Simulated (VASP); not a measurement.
# Hf8HO16 (a cell with a defect) in VASP: a series of runs

Runs on Hf8HO16 (a cell with a defect). Level: PBE. Tasks: single point.

Program: VASP 6.6.1. These are calculated values, not measurements. Logs are shortened: lines on timing, memory, paths and dates and some standing lists are left out, and cuts for length are marked.

## Step 1: The cell of the first run

The cell holds a defect, 25 atoms: a = 7.192 Å, b = 7.352 Å, c = 7.330 Å, α = 58.66°, β = 60.82°, γ = 60.52°.

## Step 2: Single point, PBE

Contents of INCAR:

```
SYSTEM = Hf8HO16
  PREC = Accurate
  ENCUT = 520
  EDIFF = 1E-6
  ISMEAR = -1
  SIGMA = 0.01
  LREAL = .FALSE.
  LASPH = .TRUE.
  NELM = 120
  ALGO = Normal
  ISIF = 2
  LWAVE = .FALSE.
  LCHARG = .FALSE.
  GGA = PE
  NELECT = 176.0
  NBANDS = 106
  GGA_COMPAT = .FALSE.
```

Contents of KPOINTS:

```
Automatic mesh
0
Gamma
  1 1 1
  0.25 0.25 0.25
```

Contents of POSCAR:

```
Hf8HO16
1.0
    0.0000000000      5.0697034800      5.1017273300
    5.2943205200      0.0000000000      5.1017273300
    5.2943205200      5.0697034800      0.0000000000
Hf O H
8 16 1
Direct
    0.2530438675      0.0066313198      0.0207421646
    0.7380568512      0.5047228173      0.5253253219
    0.2767964208      0.4705053759      0.9899895017
    0.7699470117      0.9701796995      0.5028102660
    0.2229802407      0.0218807484      0.5083185453
    0.7257400730      0.5181915583      0.0127451293
    0.2555751888      0.4855994674      0.4780055846
    0.7451458148      0.9993035500      0.9589568086
    0.0358836101      0.3226139892      0.0383203352
    0.5339058951      0.8270404180      0.5420805056
    0.4110575267      0.4541090560      0.6661733254
    0.9138573185      0.9421215270      0.1651535195
    0.1045321985      0.3860098940      0.3463590635
    0.6059728149      0.8861755316      0.8488767693
    0.3371820535      0.6501684406      0.1132679598
    0.8427296220      0.1471088530      0.6096014718
    0.1312223395      0.8608771344      0.3994927232
    0.6390833259      0.3519506265      0.9047333945
    0.4005676608      0.0909368508      0.1406813512
    0.8990292326      0.5932437776      0.6380233841
    0.2149992450      0.1574385348      0.7086299215
    0.7121052605      0.6603110893      0.2082298278
    0.0752911141      0.7831326543      0.8439401622
    0.5870610623      0.2785824177      0.3327881988
    1.0086458042      0.7855914037      0.1810123334
```

Potentials or basis: VASP PAW PBE potentials, release 64 (Hf_pv, O, H).

Command:

```
$ cat potpaw_PBE.64/Hf_pv/POTCAR potpaw_PBE.64/O/POTCAR potpaw_PBE.64/H/POTCAR > POTCAR
$ mpirun -np 1 vasp_std > vasp.out
```

OUTCAR:

```text
SYSTEM = Hf8HO16
   PREC = Accurate
   ENCUT = 520
   EDIFF = 1E-6
   ISMEAR = -1
   LREAL = .FALSE.
   LASPH = .TRUE.
   NELM = 120
   ISIF = 2
   GGA = PE
   NELECT = 176.0

 ion  position               nearest neighbor table
   1  0.253  0.007  0.021-  21 2.05   9 2.10  19 2.10  14 2.16  15 2.16  17 2.25  12 2.32   8 3.32
                             3 3.38   6 3.53   5 3.53   7 3.54   4 3.55   7 3.69   6 3.81   5 3.81
   2  0.738  0.505  0.525-  22 2.05  10 2.12  16 2.16  20 2.16  11 2.20  13 2.23  18 2.26   3 3.40
                             8 3.41   4 3.46   7 3.50   5 3.55   6 3.58   7 3.73   6 3.75   5 3.78
   3  0.277  0.471  0.990-  23 2.05  11 2.13  13 2.16  18 2.16  15 2.22  19 2.26   9 2.27   1 3.38
                             2 3.40   8 3.46   5 3.50   6 3.50   7 3.56   6 3.73   5 3.73   7 3.77
   4  0.770  0.970  0.503-  24 2.04  14 2.09  17 2.15  16 2.17  20 2.24  10 2.24  12 2.25   8 3.37
                             2 3.46   6 3.48   5 3.48   1 3.55   7 3.57   5 3.74   6 3.75   7 3.77
   5  0.223  0.022  0.508-  10 2.03  21 2.13  13 2.18  17 2.18  19 2.24  23 2.25  16 2.27   8 3.42
                             7 3.42   4 3.48   3 3.50   1 3.53   2 3.55   3 3.73   4 3.74   2 3.78
   6  0.726  0.518  0.013-   9 2.01  22 2.12  18 2.18  24 2.18  14 2.20  20 2.27  15 2.32   8 3.42
                             7 3.44   4 3.48   3 3.50   1 3.53   2 3.58   3 3.73   4 3.75   2 3.75
   7  0.256  0.486  0.478-  11 2.03  20 2.15  21 2.18  15 2.18  24 2.18  17 2.27  13 2.28   5 3.42
                             6 3.44   2 3.50   1 3.54   3 3.56   4 3.57   1 3.69   2 3.73   4 3.77
   8  0.745  0.999  0.959-  16 2.08  19 2.11  12 2.14  23 2.15  14 2.16  18 2.18  22 2.24   1 3.32
                             4 3.37   2 3.41   6 3.42   5 3.42   3 3.46   2 3.84
   9  0.036  0.323  0.038-   6 2.01   1 2.10   3 2.27
  10  0.534  0.827  0.542-   5 2.03   2 2.12   4 2.24
  11  0.411  0.454  0.666-   7 2.03   3 2.13   2 2.20
  12  0.914  0.942  0.165-  25 0.98   8 2.14   4 2.25   1 2.32
  13  0.105  0.386  0.346-   3 2.16   5 2.18   2 2.23   7 2.28
  14  0.606  0.886  0.849-   4 2.09   1 2.16   8 2.16   6 2.20
  15  0.337  0.650  0.113-   1 2.16   7 2.18   3 2.22   6 2.32
  16  0.843  0.147  0.610-   8 2.08   2 2.16   4 2.17   5 2.27
  17  0.131  0.861  0.399-   4 2.15   5 2.18   1 2.25   7 2.27
  18  0.639  0.352  0.905-   3 2.16   8 2.18   6 2.18   2 2.26
  19  0.401  0.091  0.141-   1 2.10   8 2.11   5 2.24   3 2.26
  20  0.899  0.593  0.638-   7 2.15   2 2.16   4 2.24   6 2.27
  21  0.215  0.157  0.709-   1 2.05   5 2.13   7 2.18
  22  0.712  0.660  0.208-   2 2.05   6 2.12   8 2.24
  23  0.075  0.783  0.844-   3 2.05   8 2.15   5 2.25
  24  0.587  0.279  0.333-   4 2.04   6 2.18   7 2.18
  25  0.009  0.786  0.181-  12 0.98

  LATTYP: Found a face centered orthorhombic cell.
 ALAT       =    10.1394069600
 B/A-ratio  =     1.0063167107
 C/A-ratio  =     1.0443057549

  Lattice vectors:

 A1 = (  -5.2943205200,   0.0000000000,  -5.1017273300)
 A2 = (  -5.2943205200,   5.0697034800,   0.0000000000)
 A3 = (   0.0000000000,   5.0697034800,  -5.1017273300)

Analysis of symmetry for initial positions (statically):
=====================================================================
[... 166 lines left out ...]
   IALGO  =     38    algorithm
   IMIX   =      4    mixing-type and parameters
     AMIX     =   0.40;   BMIX     =  1.00
     AMIX_MAG =   1.60;   BMIX_MAG =  1.00
  volume/ion in A,a.u.               =      10.95        73.93
  Fermi-wavevector in a.u.,A,eV,Ry     =   1.412751  2.669713 27.155408  1.995866
  Thomas-Fermi vector in A             =   2.534468
   LORBIT       =      0    0 simple, 1 ext, 2 COOP (PROOUT), +10 PAW based schemes
   GGA     = PE    functional components
   LHFCALC =     F    Hartree Fock is set to
   AEXX    =    0.0000 exact exchange contribution
   IVDW    =     0    specifies the selected vdW correction
   LEPSILON=     F    determine dielectric tensor
   LRPA    =     F    only Hartree local field effects (RPA)
 non-spin polarized calculation
  energy-cutoff  :      520.00
  volume of cell :      273.87
 maximum number of plane-waves:      7389
 NGX is ok and might be reduce to    54
   NGX = 27   NGY = 27   NGZ = 27

 number of electron     176.0000011 magnetization

 Free energy of the ion-electron system (eV)
  ---------------------------------------------------
  ext. energy  EPLUGINS =         0.00000000
  ---------------------------------------------------
  free energy    TOTEN  =      -251.19429273 eV

  energy without entropy =     -251.19429273  energy(sigma->0) =     -251.19429273

 E-fermi :   3.6409     XC(G=0): -11.5753

 val. band max:        3.2958667327   @ k =   0.2500   0.2500   0.2500
 cond. band min:       7.7740484848   @ k =   0.0000  -0.2500  -0.0000
 fundamental gap:      4.4781817520
 Fermi energy:         3.6408781203

 k-point     1 :       0.2500    0.2500    0.2500
  band No.  band energies     occupation
      1     -26.3876      2.00000
      2     -26.2860      2.00000
      3     -26.2398      2.00000
      4     -26.2085      2.00000
      5     -26.1945      2.00000
      6     -26.1766      2.00000
[... 401 lines left out ...]
     99       9.1044      0.00000
    100       9.1497      0.00000
 [bands above 100 left out]

------------------------ aborting loop because EDIFF is reached ----------------------------------------

  FORCE on cell =-STRESS in cart. coord.  units (eV):
  Direction    XX          YY          ZZ          XY          YZ          ZX
  --------------------------------------------------------------------------------------
  -------------------------------------------------------------------------------------
  Total      -13.4764666    -11.9027174    -11.3304959      1.8480410      1.6232651     -0.8706223
  in kB      -78.8399959    -69.6332521    -66.2856431     10.8114055      9.4964222     -5.0933126
  external PRESSURE =     -71.5862970 kB  Pullay stress =       0.0000000 kB

 VOLUME and BASIS-vectors are now :
 -----------------------------------------------------------------------------
  energy-cutoff  :      520.00
  volume of cell :      273.87
      direct lattice vectors                 reciprocal lattice vectors
     0.000000000  5.069703480  5.101727330    -0.094440825  0.098625097  0.098006022
     5.294320520  0.000000000  5.101727330     0.094440825 -0.098625097  0.098006022
     5.294320520  5.069703480  0.000000000     0.094440825  0.098625097 -0.098006022

 POSITION                                       TOTAL-FORCE (eV/Angst)
 -----------------------------------------------------------------------------------
      0.14492      1.38801      1.32479         0.138282      0.017986      0.093088
      5.45340      6.40497      6.34032         0.104351      0.019691      0.116402
      7.73233      6.42223      3.81253        -0.028069      0.001075     -0.097858
      7.79848      6.45250      8.87765        -0.096698     -0.019896     -0.043874
      2.80705      3.70747      1.24921        -0.119240     -0.049513     -0.020420
      2.81095      3.74390      6.34620        -0.156458     -0.045784     -0.047048
[... 17 lines left out ...]
      3.23679      4.66336      4.41628         0.073737      0.046433      0.136477
      5.11751      0.96151      4.05198        -0.108432      0.068203     -0.025003
 -----------------------------------------------------------------------------------
    total drift:                                0.000330      0.000115     -0.000024

  FREE ENERGIE OF THE ION-ELECTRON SYSTEM (eV)
  ---------------------------------------------------
  free  energy   TOTEN  =      -251.1942927323 eV

  energy  without entropy=     -251.1942927323  energy(sigma->0) =     -251.19429273
```

OSZICAR:

```text
N       E                     dE             d eps       ncg     rms          rms(c)
DAV:   1     0.119548934601E+04    0.11955E+04   -0.10043E+05   848   0.167E+03
DAV:   2    -0.205766141322E+03   -0.14013E+04   -0.13496E+04  1040   0.434E+02
DAV:   3    -0.292672205714E+03   -0.86906E+02   -0.86435E+02   992   0.984E+01
DAV:   4    -0.294222942437E+03   -0.15507E+01   -0.15464E+01  1008   0.140E+01
DAV:   5    -0.294253640883E+03   -0.30698E-01   -0.30661E-01   976   0.179E+00    0.140E+02
DAV:   6    -0.251865676404E+03    0.42388E+02   -0.23130E+02   904   0.432E+01    0.121E+02
DAV:   7    -0.251308353008E+03    0.55732E+00   -0.12151E+01   992   0.124E+01    0.744E+01
DAV:   8    -0.251280539602E+03    0.27813E-01   -0.14808E+00   994   0.466E+00    0.162E+01
DAV:   9    -0.251195385402E+03    0.85154E-01   -0.36974E-01   992   0.233E+00    0.545E+00
DAV:  10    -0.251194212361E+03    0.11730E-02   -0.45880E-02   972   0.722E-01    0.759E-01
DAV:  11    -0.251193851013E+03    0.36135E-03   -0.66591E-03   992   0.325E-01    0.707E-01
DAV:  12    -0.251194256102E+03   -0.40509E-03   -0.24465E-03   990   0.159E-01    0.116E-01
DAV:  13    -0.251194282434E+03   -0.26332E-04   -0.57102E-04   968   0.821E-02    0.183E-01
DAV:  14    -0.251194290760E+03   -0.83264E-05   -0.57728E-05   960   0.256E-02    0.544E-02
DAV:  15    -0.251194293346E+03   -0.25852E-05   -0.22142E-05   992   0.183E-02    0.316E-02
DAV:  16    -0.251194292732E+03    0.61327E-06   -0.39386E-06   734   0.773E-03
   1 F= -.25119429E+03 E0= -.25119429E+03  d E =-.277414E-15
```

stdout:

```text
POSCAR found type information on POSCAR HfO H
 POSCAR found :  3 types and      25 ions
 scaLAPACK will be used
 -----------------------------------------------------------------------------
|                                                                             |
|                                                                             |
|     You have a (more or less) 'large supercell' and for larger cells it     |
|     might be more efficient to use real-space projection operators.         |
|     Therefore, try LREAL= Auto in the INCAR file.                           |
|     Mind: For very accurate calculation, you might also keep the            |
|     reciprocal projection scheme (i.e. LREAL=.FALSE.).                      |
|                                                                             |
 -----------------------------------------------------------------------------

 LDA part: xc-table for (Slater+PW92), standard interpolation
 POSCAR, INCAR and KPOINTS ok, starting setup
 FFT: planning ... GRIDC
 FFT: planning ... GRID_SOFT
 FFT: planning ... GRID
 WAVECAR not read
 entering main loop
 the old and the new charge density differ
 old charge density:   177.00000 new  176.00000
    0.140E+02
```

Wall time 6.4 min (1 thread of Intel Xeon 8259CL, shared host); peak memory 0.47 GiB.

Results:

| Property | Result |
| --- | --- |
| Free energy | -251.1943 eV |
| Largest force | 0.209 eV/Å |

Forces on the atoms (eV/Å):
```
Hf   0.138  0.018  0.093
Hf   0.104  0.020  0.116
Hf  -0.028  0.001 -0.098
Hf  -0.097 -0.020 -0.044
Hf  -0.119 -0.050 -0.020
Hf  -0.156 -0.046 -0.047
Hf  -0.072  0.025 -0.047
Hf  -0.138  0.015 -0.156
O    0.019 -0.016  0.137
O    0.016 -0.012  0.084
O    0.031 -0.002 -0.078
O    0.163 -0.073 -0.025
O   -0.051  0.088 -0.012
O   -0.015  0.087  0.031
O    0.086 -0.042  0.040
O    0.093 -0.046  0.031
O    0.002  0.018 -0.047
O   -0.013 -0.004 -0.087
O    0.075 -0.110  0.098
O    0.047 -0.075  0.065
O   -0.030  0.023 -0.148
O   -0.031  0.014 -0.162
O    0.010  0.072  0.163
O    0.074  0.046  0.136
H   -0.108  0.068 -0.025
```

Caveat: the cell carries a net charge on a neutralising background, which shifts energy and pressure; the cell is charged against a uniform background, so pressure and absolute levels hang on convention; spin-orbit coupling is left out, which moves the levels of the heavy elements.

## Step 3: Single point, PBE

Contents of INCAR:

```
SYSTEM = Hf8HO16
PREC     = Accurate       ! precision mode
ENCUT    = 520            ! plane-wave cutoff, eV
EDIFF    = 1E-6           ! SCF threshold, eV
ISMEAR   = -1             ! smearing method
SIGMA    = 0.01           ! smearing width, eV
LREAL    = .FALSE.        ! projectors in reciprocal space
LASPH    = .TRUE.         ! aspherical terms in the spheres
NELM     = 120            ! most SCF steps
ALGO     = Normal         ! electronic algorithm
ISIF     = 2              ! what is computed and relaxed
LWAVE    = .FALSE.        ! write WAVECAR
LCHARG   = .TRUE.         ! write CHGCAR
GGA      = PE             ! functional
LELF     = .TRUE.         ! ELF
LVHAR    = .TRUE.       
NELECT   = 176.0        
NBANDS   = 106            ! bands
GGA_COMPAT= .FALSE.
```

KPOINTS is that of step 2.

Contents of POSCAR:

```
Hf8HO16
1.0
    0.0000000000      5.0697034800      5.1017273300
    5.2943205200      0.0000000000      5.1017273300
    5.2943205200      5.0697034800      0.0000000000
Hf O H
8 16 1
Direct
    0.2459072167     -0.0062503473      0.0248423460
    0.7434156669      0.4922568009      0.5397885729
    0.2683414537      0.4720987454      0.9926652353
    0.7742984889      0.9665693438      0.4922548757
    0.2299720189      0.0144951819      0.5069464251
    0.7303778488      0.5168705023      0.0053113320
    0.2588413456      0.4827780620      0.4752848246
    0.7454752880      1.0120735617      0.9482265299
    0.0358956985      0.3209601039      0.0430193705
    0.5401624960      0.8245744940      0.5429063702
    0.4167833604      0.4565424197      0.6622300418
    0.9080130260      0.9298541107      0.1697827507
    0.1180641890      0.3740804980      0.3501353831
    0.6149276560      0.8762712082      0.8532978584
    0.3519658142      0.6402781206      0.1148208548
    0.8466339466      0.1475810853      0.6033001628
    0.1328594813      0.8543843823      0.4008930371
    0.6373591284      0.3545555062      0.9074525220
    0.4038153026      0.0844167880      0.1353740229
    0.9034469968      0.5801697296      0.6464464104
    0.2180887491      0.1531931477      0.7105367649
    0.7620772215      0.6702954882      0.2043806827
    0.0850030461      0.7855193697      0.8317931764
    0.5952398808      0.2846127083      0.3336558660
    0.8681246186      0.7524923735      0.2042925398
```

Potentials or basis: VASP PAW PBE potentials, release 64 (Hf_pv, O, H).

Command:

```
$ cat potpaw_PBE.64/Hf_pv/POTCAR potpaw_PBE.64/O/POTCAR potpaw_PBE.64/H/POTCAR > POTCAR
$ mpirun -np 1 vasp_std > vasp.out
```

OUTCAR:

```text
SYSTEM = Hf8HO16
   PREC = Accurate
   ENCUT = 520
   EDIFF = 1E-6
   ISMEAR = -1
   LREAL = .FALSE.
   LASPH = .TRUE.
   NELM = 120
   ISIF = 2
   GGA = PE
   NELECT = 176.0

 ion  position               nearest neighbor table
   1  0.246  0.994  0.025-  21 2.03  15 2.13  19 2.14   9 2.16  14 2.23  17 2.24  12 2.31   8 3.42
                             4 3.45   7 3.48   3 3.48   6 3.53   5 3.56   7 3.75   5 3.78   6 3.80
   2  0.743  0.492  0.540-  22 2.07  16 2.11  20 2.12  10 2.15  11 2.17  18 2.19  25 2.27  13 2.29
                             8 3.23   3 3.41   4 3.43   6 3.46   7 3.47   5 3.55   7 3.78   5 3.79
   3  0.268  0.472  0.993-  23 2.03  13 2.14  11 2.16  18 2.21   9 2.23  15 2.26  19 2.31   2 3.41
                             8 3.46   1 3.48   5 3.51   6 3.55   7 3.55   6 3.68   5 3.71   7 3.79
[... 666 lines left out ...]
  external PRESSURE =     -69.3968309 kB  Pullay stress =       0.0000000 kB

 VOLUME and BASIS-vectors are now :
 -----------------------------------------------------------------------------
  energy-cutoff  :      520.00
  volume of cell :      273.87
      direct lattice vectors                 reciprocal lattice vectors
     0.000000000  5.069703480  5.101727330    -0.094440825  0.098625097  0.098006022
     5.294320520  0.000000000  5.101727330     0.094440825 -0.098625097  0.098006022
     5.294320520  5.069703480  0.000000000     0.094440825  0.098625097 -0.098006022

 POSITION                                       TOTAL-FORCE (eV/Angst)
 -----------------------------------------------------------------------------------
      5.39275      1.37262      6.32439         0.123716      0.017431      0.086274
      5.46398      6.50547      6.30406         0.145175      0.050071      0.048071
      7.75493      6.39293      3.77752        -0.051392     -0.042752     -0.091816
      7.72348      6.42105      8.88143        -0.134323     -0.040980     -0.065034
      2.76068      3.73596      1.24720        -0.131370     -0.062301     -0.067544
      2.76460      3.72973      6.36312        -0.169277     -0.078366     -0.160397
[... 17 lines left out ...]
      3.27331      4.70923      4.48877         0.093438      0.052799      0.101117
      5.06553      5.43684      8.26795         0.026539      0.000172      0.050602
 -----------------------------------------------------------------------------------
    total drift:                               -0.000488     -0.000226     -0.000184

  FREE ENERGIE OF THE ION-ELECTRON SYSTEM (eV)
  ---------------------------------------------------
  free  energy   TOTEN  =      -250.2633534432 eV

  energy  without entropy=     -250.2633534432  energy(sigma->0) =     -250.26335344
```

Run time: 6.9 min. Hardware: 1 thread of Intel Xeon 8259CL, shared host; peak memory 0.47 GiB.

What came out:

- Free energy: -250.2634 eV
- Largest force: 0.246 eV/Å

Forces in eV/Å, atoms in the order of the input:
```
Hf   0.124  0.017  0.086
Hf   0.145  0.050  0.048
Hf  -0.051 -0.043 -0.092
Hf  -0.134 -0.041 -0.065
Hf  -0.131 -0.062 -0.068
Hf  -0.169 -0.078 -0.160
Hf  -0.079  0.025 -0.083
Hf  -0.073  0.032 -0.080
O    0.017 -0.002  0.161
O    0.050 -0.002  0.070
O    0.011  0.035 -0.028
O    0.073 -0.011 -0.033
O   -0.036  0.111  0.007
O   -0.009  0.110  0.070
O    0.112 -0.040  0.074
O    0.112 -0.024  0.054
O    0.012  0.009 -0.068
O   -0.076 -0.019 -0.056
O    0.045 -0.092  0.059
O    0.079 -0.107  0.092
O   -0.054  0.031 -0.142
O   -0.076 -0.042 -0.161
O   -0.011  0.090  0.163
O    0.093  0.053  0.101
H    0.027  0.000  0.051
```

Caveat: the cell carries a net charge on a neutralising background, which shifts energy and pressure; the cell is charged against a uniform background, so pressure and absolute levels hang on convention; spin-orbit coupling is left out, which moves the levels of the heavy elements.

(Continued in part 2 of 3.)
